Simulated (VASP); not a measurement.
# H4NF (P6_3mc) in VASP: a series of runs

The runs below take H4NF through single point, with r2SCAN.

Everything below comes from runs of VASP 6.6.1. Logs are shortened: lines on timing, memory, paths and dates and some standing lists are left out, and cuts for length are marked.

### 1 The cell of the first run

Symmetry: P6_3mc, No. 186, hexagonal system. The conventional cell has a = 4.339 Å, b = 4.339 Å, c = 7.018 Å, α = 90.00°, β = 90.00°, γ = 120.00°. Within 1.4 Å of H (site symmetry 3m) lie 1 N at 1.04 Å. H (site symmetry m) has 1 N at 1.04 Å within 1.4 Å. Within 1.4 Å of N (site symmetry 3m) lie 4 H at 1.04 Å. Within 2.1 Å of F (site symmetry 3m) lie 4 H at 1.61 Å.

### 2 Single point, r2SCAN

POSCAR reads:

```
H4NF
1.0
    4.3385398095     -0.0000000029      0.0000000000
   -2.1692699023      3.7572856918      0.0000000000
    0.0000000000      0.0000000000      7.0183671800
H N F
8 2 2
Direct
    0.3333333333      0.6666666667      0.2264341103
    0.6666666667      0.3333333333      0.7264341103
    0.4637972893      0.5362027107      0.4235313987
    0.9275945786      0.4637972893      0.9235313987
    0.4637972893      0.9275945786      0.4235313987
    0.5362027107      0.4637972893      0.9235313987
    0.0724054214      0.5362027107      0.4235313987
    0.5362027107      0.0724054214      0.9235313987
    0.3333333333      0.6666666667      0.3744934609
    0.6666666667      0.3333333333      0.8744934609
    0.3333333333      0.6666666667     -0.0030217474
    0.6666666667      0.3333333333      0.4969782526
```

INCAR.step1 reads:

```
ALGO = Normal ; EDIFF = 1E-4
ENCUT = 520 ; GGA = PE
ISMEAR = -1 ; LASPH = True
LCHARG = False ; LREAL = False
LWAVE = True ; NBANDS = 28
NELM = 80 ; PREC = Accurate
SIGMA = 0.02
```

INCAR.step2 reads:

```
ALGO = Normal ; EDIFF = 1E-7
ENCUT = 520 ; ISIF = 2
ISMEAR = -1 ; ISTART = 1
LASPH = True ; LCHARG = False
LMIXTAU = True ; LREAL = False
LWAVE = False ; METAGGA = R2SCAN
NBANDS = 28 ; NELM = 80
PREC = Accurate ; SIGMA = 0.02
```

KPOINTS reads:

```
k-points
0
Gamma
  6 6 4
```

Potentials or basis: VASP PAW PBE potentials, release 64 (H, N, F).

The run is started by

```sh
> cat potpaw_PBE.64/H/POTCAR potpaw_PBE.64/N/POTCAR potpaw_PBE.64/F/POTCAR > POTCAR
> cp INCAR.step1 INCAR
> mpirun -np 1 vasp_std > vasp.out
> cp INCAR.step2 INCAR
> mpirun -np 1 vasp_std > vasp.out
```

OUTCAR:

```text
EDIFF = 1E-7
   ENCUT = 520
   ISIF = 2
   ISMEAR = -1
   ISTART = 1
   LASPH = True
   LREAL = False
   METAGGA = R2SCAN
   NELM = 80
   PREC = Accurate

 ion  position               nearest neighbor table
   1  0.333  0.667  0.226-   9 1.04
   2  0.667  0.333  0.726-  10 1.04
   3  0.464  0.536  0.424-   9 1.04
   4  0.928  0.464  0.924-  10 1.04
   5  0.464  0.928  0.424-   9 1.04
   6  0.536  0.464  0.924-  10 1.04
   7  0.072  0.536  0.424-   9 1.04
   8  0.536  0.072  0.924-  10 1.04
   9  0.333  0.667  0.374-   7 1.04   5 1.04   3 1.04   1 1.04
  10  0.667  0.333  0.874-   4 1.04   8 1.04   6 1.04   2 1.04
  11  0.333  0.667  0.997-
  12  0.667  0.333  0.497-

  LATTYP: Found a hexagonal cell.
 ALAT       =     4.3385398095
 C/A-ratio  =     1.6176795623

  Lattice vectors:

 A1 = (   4.3385398095,  -0.0000000029,   0.0000000000)
 A2 = (  -2.1692699023,   3.7572856918,   0.0000000000)
 A3 = (   0.0000000000,   0.0000000000,   7.0183671800)

Analysis of symmetry for initial positions (statically):
=====================================================================
 Subroutine PRICEL returns:
 Original cell was already a primitive cell.

 Routine SETGRP: Setting up the symmetry group for a
 hexagonal supercell.

 Subroutine GETGRP returns: Found 12 space group operations
 (whereof  6 operations were pure point group operations)
 out of a pool of 24 trial point group operations.

The static configuration has the point symmetry C_3v.
 The point group associated with its full space group is C_6v.

Analysis of symmetry for dynamics (positions and initial velocities):
=====================================================================
 Subroutine PRICEL returns:
 Original cell was already a primitive cell.

 Routine SETGRP: Setting up the symmetry group for a
 hexagonal supercell.

 Subroutine GETGRP returns: Found 12 space group operations
 (whereof  6 operations were pure point group operations)
 out of a pool of 24 trial point group operations.

The dynamic configuration has the point symmetry C_3v.
 The point group associated with its full space group is C_6v.

 Subroutine INISYM returns: Found 12 space group operations
 (whereof  6 operations are pure point group operations),
 and found     1 'primitive' translations

----------------------------------------------------------------------------------------

                                     Primitive cell

  volume of cell :     114.4073

  direct lattice vectors                    reciprocal lattice vectors
     4.338539810 -0.000000003  0.000000000     0.230492296  0.133074789  0.000000000
    -2.169269902  3.757285692  0.000000000     0.000000000  0.266149578  0.000000000
     0.000000000  0.000000000  7.018367180     0.000000000  0.000000000  0.142483283

  length of vectors
     4.338539810  4.338539810  7.018367180     0.266149578  0.266149578  0.142483283

  position of ions in fractional coordinates (direct lattice)
     0.333333333  0.666666667  0.226434110
     0.666666667  0.333333333  0.726434110
     0.463797289  0.536202711  0.423531399
     0.927594579  0.463797289  0.923531399
     0.463797289  0.927594579  0.423531399
     0.536202711  0.463797289  0.923531399
     0.072405421  0.536202711  0.423531399
     0.536202711  0.072405421  0.923531399
     0.333333333  0.666666667  0.374493461
     0.666666667  0.333333333  0.874493461
     0.333333333  0.666666667  0.996978253
     0.666666667  0.333333333  0.496978253

  ion indices of the primitive-cell ions
   primitive index   ion index
                 1           1
                 2           2
                 3           3
                 4           4
                 5           5
                 6           6
                 7           7
                 8           8
                 9           9
                10          10
                11          11
                12          12

----------------------------------------------------------------------------------------

 KPOINTS: k-points

Automatic generation of k-mesh.
 Grid dimensions read from file:
 generate k-points for:    6    6    4

 Generating k-lattice:

  Cartesian coordinates                     Fractional coordinates (reciprocal lattice)
     0.038415383  0.022179131  0.000000000     0.166666667  0.000000000  0.000000000
     0.000000000  0.044358263  0.000000000     0.000000000  0.166666667  0.000000000
     0.000000000  0.000000000  0.035620821     0.000000000  0.000000000  0.250000000

  Length of vectors
     0.044358263  0.044358263  0.035620821

  Shift w.r.t. Gamma in fractional coordinates (k-lattice)
     0.000000000  0.000000000  0.000000000

 Subroutine IBZKPT returns following result:
 ===========================================

 Found     21 irreducible k-points:

 Following reciprocal coordinates:
            Coordinates               Weight
  0.000000  0.000000  0.000000      1.000000
  0.166667  0.000000  0.000000      6.000000
  0.333333  0.000000  0.000000      6.000000
  0.500000 -0.000000  0.000000      3.000000
  0.166667  0.166667  0.000000      6.000000
  0.333333  0.166667  0.000000     12.000000
[... 13 lines left out ...]
  0.333333  0.166667  0.500000     12.000000
  0.333333  0.333333  0.500000      2.000000
   k-points           NKPTS =     21   k-points in BZ     NKDIM =     21   number of bands    NBANDS=     28
   number of dos      NEDOS =    301   number of ions     NIONS =     12
   total plane-waves  NPLWV =  55296
   dimension x,y,z NGX =    32 NGY =   32 NGZ =   54
   dimension x,y,z NGXF=    64 NGYF=   64 NGZF=  108
   ions per type =               8   2   2
   NGX,Y,Z   is equivalent  to a cutoff of  12.26, 12.26, 12.79 a.u.
   NGXF,Y,Z  is equivalent  to a cutoff of  24.52, 24.52, 25.58 a.u.
 SYSTEM =  unknown system
   PREC   = accura    normal or accurate (medium, high low for compatibility)
   ISTART =      1    job   : 0-new  1-cont  2-samecut
   ICHARG =      0    charge: 1-file 2-atom 10-const
   ISPIN  =      1    spin polarized calculation?
   LNONCOLLINEAR =      F non collinear calculations
   LSORBIT =      F    spin-orbit coupling
   LASPH  =      T    aspherical Exc in radial PAW
   ENCUT  =  520.0 eV  38.22 Ry    6.18 a.u.   8.07  8.07 13.05*2*pi/ulx,y,z
   NELM   =     80;   NELMIN=  2; NELMDL=  0     # of ELM steps
   EDIFF  = 0.1E-06   stopping-criterion for ELM
   LREAL  =      F    real-space projection
   EDIFFG = 0.1E-05   stopping-criterion for IOM
   NSW    =      0    number of steps for IOM
   IBRION =     -1    ionic relax: 0-MD 1-quasi-New 2-CG
   NFREE  =      0    steps in history (QN), initial steepest desc. (CG)
   ISIF   =      2    stress and relaxation
   ISYM   =      2    0-nonsym 1-usesym 2-fastsym
   POTIM  = 0.5000    time-step for ionic-motion
   TEBEG  =    0.0;   TEEND  =   0.0 temperature during run
   PSTRESS=    0.0 pullay stress
   NELECT =      32.0000    total number of electrons
   NUPDOWN=      -1.0000    fix difference up-down
   EMIN   =  10.00;   EMAX   =-10.00  energy-range for DOS
   EFERMI =   0.00;   METHOD = LEGACY
   ISMEAR =    -1;   SIGMA  =   0.02  broadening in eV -4-tet -1-fermi 0-gaus
   EFERMI_NEDOS =   21; number of points for ismear=-14 and -15
   IALGO  =     38    algorithm
   IMIX   =      4    mixing-type and parameters
     AMIX     =   0.40;   BMIX     =  1.00
     AMIX_MAG =   1.60;   BMIX_MAG =  1.00
  volume/ion in A,a.u.               =       9.53        64.34
  Fermi-wavevector in a.u.,A,eV,Ry     =   1.070632  2.023201 15.595715  1.146253
  Thomas-Fermi vector in A             =   2.206348
   LORBIT       =      0    0 simple, 1 ext, 2 COOP (PROOUT), +10 PAW based schemes
   METAGGA = R2SCAN    functional components
   LHFCALC =     F    Hartree Fock is set to
   AEXX    =    0.0000 exact exchange contribution
   IVDW    =     0    specifies the selected vdW correction
   LEPSILON=     F    determine dielectric tensor
   LRPA    =     F    only Hartree local field effects (RPA)
 non-spin polarized calculation
  energy-cutoff  :      520.00
  volume of cell :      114.41
 maximum number of plane-waves:      3098
   NGX = 17   NGY = 17   NGZ = 27

 number of electron      31.9999994 magnetization

 Free energy of the ion-electron system (eV)
  ---------------------------------------------------
  ext. energy  EPLUGINS =         0.00000000
  ---------------------------------------------------
  free energy    TOTEN  =       -63.37069094 eV

  energy without entropy =      -63.37069094  energy(sigma->0) =      -63.37069094

 E-fermi :  -4.0790     XC(G=0):  -7.1057

 val. band max:       -4.4926249385   @ k =   0.3333   0.3333   0.0000
 cond. band min:       2.2351870777   @ k =   0.0000   0.0000   0.0000
 fundamental gap:      6.7278120162
 Fermi energy:        -4.0789648066

 k-point     1 :       0.0000    0.0000    0.0000
  band No.  band energies     occupation
      1     -25.2053      2.00000
      2     -25.1005      2.00000
      3     -20.4695      2.00000
      4     -20.2703      2.00000
      5      -9.6198      2.00000
      6      -9.6198      2.00000
[... 20 lines left out ...]
     27      10.4781      0.00000
     28      12.1053      0.00000

 k-point     2 :       0.1667    0.0000    0.0000
  band No.  band energies     occupation
      1     -25.1828      2.00000
      2     -25.0892      2.00000
      3     -20.4919      2.00000
      4     -20.3163      2.00000
      5      -9.7818      2.00000
      6      -9.6638      2.00000
[... 581 lines left out ...]
 k-point    21 :       0.3333    0.3333    0.5000
  band No.  band energies     occupation
      1     -25.0747      2.00000
      2     -25.0747      2.00000
      3     -20.5247      2.00000
      4     -20.5247      2.00000
      5      -9.8345      2.00000
      6      -9.8345      2.00000
[... 20 lines left out ...]
     27      11.1563      0.00000
     28      11.1563      0.00000

------------------------ aborting loop because EDIFF is reached ----------------------------------------

  FORCE on cell =-STRESS in cart. coord.  units (eV):
  Direction    XX          YY          ZZ          XY          YZ          ZX
  --------------------------------------------------------------------------------------
  -------------------------------------------------------------------------------------
  Total        1.4244803      1.4244803      1.3607654     -0.0000000      0.0000000      0.0000000
  in kB       19.9486326     19.9486326     19.0563605     -0.0000000      0.0000000      0.0000000
  external PRESSURE =      19.6512086 kB  Pullay stress =       0.0000000 kB

 VOLUME and BASIS-vectors are now :
 -----------------------------------------------------------------------------
  energy-cutoff  :      520.00
  volume of cell :      114.41
      direct lattice vectors                 reciprocal lattice vectors
     4.338539810 -0.000000003  0.000000000     0.230492296  0.133074789  0.000000000
    -2.169269902  3.757285692  0.000000000     0.000000000  0.266149578  0.000000000
     0.000000000  0.000000000  7.018367180     0.000000000  0.000000000  0.142483283

 POSITION                                       TOTAL-FORCE (eV/Angst)
 -----------------------------------------------------------------------------------
      0.00000      2.50486      1.58920        -0.000000     -0.000000     -0.045667
      2.16927      1.25243      5.09838        -0.000000     -0.000000     -0.045667
      0.84903      2.01467      2.97250         0.038511     -0.022234      0.016603
      3.01830      1.74262      6.48168         0.038511      0.022234      0.016603
      0.00000      3.48524      2.97250         0.000000      0.044469      0.016603
      1.32024      1.74262      6.48168        -0.038511      0.022234      0.016603
     -0.84903      2.01467      2.97250        -0.038511     -0.022234      0.016603
      2.16927      0.27205      6.48168        -0.000000     -0.044469      0.016603
      0.00000      2.50486      2.62833        -0.000000     -0.000000     -0.003152
      2.16927      1.25243      6.13752        -0.000000     -0.000000     -0.003152
      0.00000      2.50486      6.99716        -0.000000     -0.000000     -0.000989
      2.16927      1.25243      3.48798        -0.000000     -0.000000     -0.000989
 -----------------------------------------------------------------------------------
    total drift:                                0.000000      0.000000     -0.002687

  FREE ENERGIE OF THE ION-ELECTRON SYSTEM (eV)
  ---------------------------------------------------
  free  energy   TOTEN  =       -63.3706909397 eV

  energy  without entropy=      -63.3706909397  energy(sigma->0) =      -63.37069094
```

Wall time 3.7 min (1 thread of AMD EPYC 9R45 (Zen 5), shared host); peak memory 0.23 GiB.

What came out:

```yaml
Free_energy: -63.3707 eV
Pressure: 2.0 GPa
Largest_force: 0.047 eV/Å
Band_gap_on_the_k_mesh: 6.73 eV, indirect (least direct gap 7.04 eV)
```

Forces in eV/Å, atoms in the order of the input:
```
H    0.000  0.000 -0.046
H    0.000  0.000 -0.046
H    0.039 -0.022  0.017
H    0.039  0.022  0.017
H    0.000  0.044  0.017
H   -0.039  0.022  0.017
H   -0.039 -0.022  0.017
H    0.000 -0.044  0.017
N    0.000  0.000 -0.003
N    0.000  0.000 -0.003
F    0.000  0.000 -0.001
F    0.000  0.000 -0.001
```

Stress tensor (GPa, compression positive):
```
1.99 0.00 0.00
0.00 1.99 0.00
0.00 0.00 1.91
```

Levels at points of the mesh, in eV from the valence-band top:
| k point | band 13 | band 14 | band 15 | band 16 | band 17 | band 18 | band 19 | band 20 |
| --- | --- | --- | --- | --- | --- | --- | --- | --- |
| (0.00, 0.00, 0.00) | -0.55 | -0.53 | -0.32 | -0.32 | 6.73 | 9.44 | 10.38 | 13.61 |
| (0.50, 0.00, 0.00) | -0.32 | -0.31 | -0.08 | -0.03 | 9.17 | 9.81 | 10.24 | 10.95 |
| (0.00, 0.00, 0.50) | -0.43 | -0.43 | -0.43 | -0.43 | 7.77 | 7.77 | 12.43 | 12.43 |
| (0.50, 0.00, 0.50) | -0.20 | -0.20 | -0.19 | -0.19 | 9.52 | 9.52 | 10.77 | 10.77 |

Caveat: the PAW data sets were made with another functional, which shifts forces and pressure a little. A k mesh can miss the band edges.

### 3 Single point, r2SCAN

This run uses another cell than the first one, of 9.74 Å³/atom, 1.021 times its volume.

POSCAR reads:

```
H4NF
1.0
    4.3690939114      0.0000000029      0.0000000000
   -2.1845469582      3.7837463173      0.0000000000
    0.0000000000      0.0000000000      7.0677939300
H N F
8 2 2
Direct
    0.3333333333      0.6666666667      0.2273511419
    0.6666666667      0.3333333333      0.7273511419
    0.4629376895      0.5370623105      0.4232176064
    0.9258753790      0.4629376895      0.9232176064
    0.4629376895      0.9258753790      0.4232176064
    0.5370623105      0.4629376895      0.9232176064
    0.0741246210      0.5370623105      0.4232176064
    0.5370623105      0.0741246210      0.9232176064
    0.3333333333      0.6666666667      0.3744503531
    0.6666666667      0.3333333333      0.8744503531
    0.3333333333      0.6666666667     -0.0029542943
    0.6666666667      0.3333333333      0.4970457057
```

INCAR.step1 reads:

```
SYSTEM = H4NF
PREC     = Accurate       ! precision mode
ENCUT    = 520            ! plane-wave cutoff, eV
ISMEAR   = -1             ! smearing method
SIGMA    = 0.02           ! smearing width, eV
LREAL    = .False.        ! projectors in reciprocal space
LASPH    = .True.         ! aspherical terms in the spheres
NELM     = 60             ! most SCF steps
NBANDS   = 28             ! bands
GGA      = PE             ! functional
ALGO     = Normal         ! electronic algorithm
EDIFF    = 1E-4           ! SCF threshold, eV
LWAVE    = .True.         ! write WAVECAR
LCHARG   = .False.        ! write CHGCAR
```

INCAR.step2 reads:

```
SYSTEM = H4NF
PREC     = Accurate       ! precision mode
ENCUT    = 520            ! plane-wave cutoff, eV
EDIFF    = 1E-6           ! SCF threshold, eV
ISMEAR   = -1             ! smearing method
SIGMA    = 0.02           ! smearing width, eV
LREAL    = .False.        ! projectors in reciprocal space
LASPH    = .True.         ! aspherical terms in the spheres
NELM     = 60             ! most SCF steps
ALGO     = Normal         ! electronic algorithm
ISIF     = 2              ! what is computed and relaxed
LWAVE    = .False.        ! write WAVECAR
LCHARG   = .False.        ! write CHGCAR
METAGGA  = R2SCAN         ! meta-GGA
LMIXTAU  = .True.       
NBANDS   = 28             ! bands
ISTART   = 1
```

KPOINTS reads:

```
Automatic mesh
0
Gamma
  6 6 4
  0 0 0
```

Potentials or basis: VASP PAW PBE potentials, release 64 (H, N, F).

The run is started by

```sh
> cat potpaw_PBE.64/H/POTCAR potpaw_PBE.64/N/POTCAR potpaw_PBE.64/F/POTCAR > POTCAR
> cp INCAR.step1 INCAR
> mpirun -np 1 vasp_std > vasp.out
> cp INCAR.step2 INCAR
> mpirun -np 1 vasp_std > vasp.out
```

Wall time 3 min (1 thread of AMD EPYC 9R45 (Zen 5), shared host); peak memory 0.23 GiB.

Results (log left out):

* Free energy: -63.3967 eV
* Pressure: 1.2 GPa
* Largest force: 0.054 eV/Å
* Band gap on the k mesh: 6.67 eV, indirect (least direct gap 6.97 eV)

Forces on the atoms (eV/Å):
```
H    0.000  0.000 -0.054
H    0.000  0.000 -0.054
H    0.045 -0.026  0.017
H    0.045  0.026  0.017
H    0.000  0.051  0.017
H   -0.045  0.026  0.017
H   -0.045 -0.026  0.017
H    0.000 -0.051  0.017
N    0.000  0.000  0.004
N    0.000  0.000  0.004
F    0.000  0.000 -0.002
F    0.000  0.000 -0.002
```

Levels at points of the mesh, in eV from the valence-band top:
```csv
k point,band 13,band 14,band 15,band 16,band 17,band 18,band 19,band 20
"(0.00, 0.00, 0.00)",-0.51,-0.49,-0.29,-0.29,6.67,9.38,10.27,13.50
"(0.50, 0.00, 0.00)",-0.30,-0.29,-0.07,-0.03,9.12,9.73,10.18,10.89
"(0.00, 0.00, 0.50)",-0.40,-0.40,-0.40,-0.40,7.70,7.70,12.32,12.32
"(0.50, 0.00, 0.50)",-0.18,-0.18,-0.17,-0.17,9.48,9.48,10.67,10.67
```

Caveat: the PAW data sets were made with another functional, which shifts forces and pressure a little. r2SCAN opens gaps a little over a GGA but as a rule still falls short of measured ones.

[end of part 1 of 2]
